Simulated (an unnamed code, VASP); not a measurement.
**One calculation of ZrC, two programs**

```xyz
2
Lattice="0.0000 2.2457 2.2457 2.2457 0.0000 2.2457 2.2457 2.2457 0.0000" Properties=species:S:1:pos:R:3 pbc="T T T"
Zr    0.0000    0.0000    0.0000
C     2.2457    2.2457    2.2457
```

Alike in both runs: task relaxation of cell and atoms; functional PBE; k mesh 7 × 7 × 7; no spin polarisation.

|  | VASP | unnamed code |
| --- | --- | --- |
| version | VASP 6.6.1 | unnamed code |
| potentials or method | VASP PAW PBE potentials, release 64 (Zr_sv, C), cutoff 600 eV | PAW plane waves |
| occupations | fermi-dirac, width 0.1 eV | fermi-dirac |
| valence electrons in the cell | 16 | 16 |

VASP gave:

* gap on the k mesh at the Fermi level, each at its own relaxed structure (eV): none
* relaxed volume (Å³/atom): 13.06
* relaxed cell length with the largest relative difference (Å): 3.330

Problem. Which values does the unnamed code return?

Solution. gap on the k mesh at the Fermi level, each at its own relaxed structure (eV): none; relaxed volume (Å³/atom): 13.05; relaxed cell length with the largest relative difference (Å): 3.330.

A gap of «none» marks a metal or a gap that the smearing closes.

Noted on VASP's run: the volume moved by over 15 %.

Run times:

- unnamed code: 6.1 s of wall time on 1 thread of an Intel Xeon Platinum 8259CL (Skylake/Cascade Lake), started by `dft run input.yaml --threads 1 --pin off --max-ram 2560MiB --backend cpu --events-out ev --progress --plain --runs-dir out`.

Each run was timed once on a host shared with other jobs, which can slow it. The unnamed code's time covers its whole relaxation, of 7 steps. The unnamed code was a development build. These times show the scale of the cost.
